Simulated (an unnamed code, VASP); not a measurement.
Ag: VASP beside the unnamed code

```
CELL_PARAMETERS angstrom
0.06129 2.07375 2.07375
2.07375 0.06129 2.07375
2.07375 2.07375 0.06129
ATOMIC_POSITIONS crystal
Ag 0.00000 0.00000 0.00000
```

Change from the starting cell: equal xy, yz and zx shear strains of +3 %.

Alike in both runs: task single point; functional LDA; k mesh 15 × 15 × 15; occupations fermi-dirac, width 0.05 eV; no spin polarisation.

```csv
,VASP,unnamed code
version,VASP 6.6.1,unnamed code
potentials or method,"VASP PAW LDA potentials, release 64 (Ag), cutoff 520 eV","all-electron LAPW, scalar-relativistic"
```

VASP gave:

```
pressure (GPa)                                                : -6.9
traceless stress, the component that is largest in VASP (GPa) : -1.00
```

Problem. Estimate the unnamed code's values.

Solution. Pressure (GPa): -7.1; traceless stress, the component that is largest in VASP (GPa): -1.00.

LDA's correlation is that of Perdew and Zunger in VASP and of Perdew and Wang (1992) in the unnamed code. The unnamed code ran all-electron here, and VASP with PAW potentials.

Cost of the runs:

- unnamed code: 20 s of wall time on 1 thread of an Arm Neoverse V2, started by `dft run input.yaml --threads 1 --pin off --max-ram 3072MiB --backend cpu --events-out ev --progress --plain --runs-dir out`.

Each run was timed once on a host shared with other jobs, which can slow it. A time includes anything else that the run computed. The unnamed code was a development build. These times show the scale of the cost.
